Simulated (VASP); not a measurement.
Input of a VASP 6.6.1 run:

Contents of POSCAR:

```
AlN
1.0
    3.1044682593      0.0000000000      0.0000000000
   -1.5522341297      2.6885483778      0.0000000000
    0.0000000000      0.0000000000     28.0000000000
Al N
1 1
Direct
    0.3333333333      0.6666666667      0.5000000000
    0.6666666667      0.3333333333      0.5000000000
```

INCAR.step1

```
SYSTEM = AlN
  PREC = Accurate
  ENCUT = 580
  ISMEAR = 0
  SIGMA = 0.02
  LREAL = .False.
  LASPH = .True.
  NELM = 120
  LDIPOL = .True.
  IDIPOL = 3
  DIPOL = 0.5 0.5 0.500
  NBANDS = 11
  GGA = PE
  ALGO = Normal
  EDIFF = 1E-5
  LWAVE = .True.
  LCHARG = .False.
  GGA_COMPAT = .False.
  NELMDL = -8
```

The input INCAR.step2:

```
SYSTEM = AlN
  PREC = Accurate
  ENCUT = 580
  EDIFF = 1E-6
  ISMEAR = 0
  SIGMA = 0.02
  LREAL = .False.
  LASPH = .True.
  NELM = 120
  ALGO = Normal
  ISIF = 2
  LWAVE = .False.
  LCHARG = .True.
  LDIPOL = .True.
  IDIPOL = 3
  DIPOL = 0.5 0.5 0.500
  METAGGA = R2SCAN
  LMIXTAU = .True.
  LELF = .True.
  LVHAR = .True.
  LVACPOTAV = .True.
  NBANDS = 11
  ISTART = 1
  GGA_COMPAT = .False.
```

Contents of KPOINTS:

```
Automatic mesh
0
Gamma
  9 9 1
  0 0 0
```

Potentials or basis: VASP PAW PBE potentials, release 64 (Al, N).

The run is started by

```sh
$ cat potpaw_PBE.64/Al/POTCAR potpaw_PBE.64/N/POTCAR > POTCAR
$ cp INCAR.step1 INCAR
$ mpirun -np 1 vasp_std > vasp.out
$ cp INCAR.step2 INCAR
$ mpirun -np 1 vasp_std > vasp.out
```

**Question.** Predict the band gap on the k mesh.

**Answer.** 3.47 eV, indirect (least direct gap 4.17 eV).

Cost: the r2SCAN single point behind this (2 atoms in its input) needed 2.7 min of wall time on one MPI rank of AMD EPYC 9R14 (Zen 4). The host was shared with other jobs.
